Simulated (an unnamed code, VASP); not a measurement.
**Zr2Si4GePd: VASP beside the unnamed code**

```
Zr Si Ge Pd
1.0
     3.86811    0.00000    0.00000
     0.00000    3.70003    0.00000
    -0.52245    0.00000   20.41585
Zr Si Ge Pd
4 8 2 2
Direct
  0.27215 0.75000 0.65093
  0.72785 0.25000 0.34907
  0.23582 0.25000 0.20428
  0.76418 0.75000 0.79572
  0.25245 0.25000 0.50264
  0.74755 0.75000 0.49736
  0.77516 0.25000 0.69190
  0.22484 0.75000 0.30810
  0.49633 0.75000 0.03501
  0.50367 0.25000 0.96499
  0.27724 0.25000 0.76099
  0.72276 0.75000 0.23901
  0.00299 0.25000 0.89452
  0.99701 0.75000 0.10548
  0.24467 0.75000 0.42387
  0.75533 0.25000 0.57613
```

Change from the starting cell: the structure that the rattled cell fell into.

Alike in both runs: task relaxation of cell and atoms; functional PBE; k mesh 8 × 8 × 2; occupations gaussian, width 0.1 eV; no spin polarisation.

|  | VASP | unnamed code |
| --- | --- | --- |
| version | VASP 6.6.1 | unnamed code |
| potentials or method | VASP PAW PBE potentials, release 64 (Zr_sv, Si, Ge_d, Pd) | scalar-relativistic, plane waves, PAW |
| plane-wave cutoff (eV) | 500 | 420 |
| valence electrons in the cell | 128 | 144 |

```tsv
	VASP	unnamed code	unnamed code less VASP
gap on the k mesh at the Fermi level, each at its own relaxed structure (eV)	none	none	-
relaxed volume (Å³/atom)	18.27	18.26	-0.013
relaxed length of the cell vector where the two differ most in proportion (Å)	20.439	20.419	-0.0208
```

A gap of «none» marks a metal or a gap that the smearing closes. VASP's potentials hold 128 valence electrons a cell and the unnamed code's 144, so a difference there can come from the potentials and not from the codes.

How long it took:

|  | VASP | unnamed code |
| --- | --- | --- |
| wall time | not given | 6.4 min |
| run on | 4 cores (one MPI rank each) | 1 thread |
| processor | AMD EPYC 9R45 (Zen 5) | Intel Xeon Platinum 8488C (Sapphire Rapids) |
| launch command | `mpirun -np 4 vasp_std > vasp.out` | `dft run input.yaml --threads 1 --pin off --max-ram 2560MiB --backend cpu --events-out ev --progress --plain --runs-dir out` |

Each run was timed once on a host shared with other jobs, which can slow it. The unnamed code's time covers its whole relaxation, of 6 steps. The unnamed code was a development build.
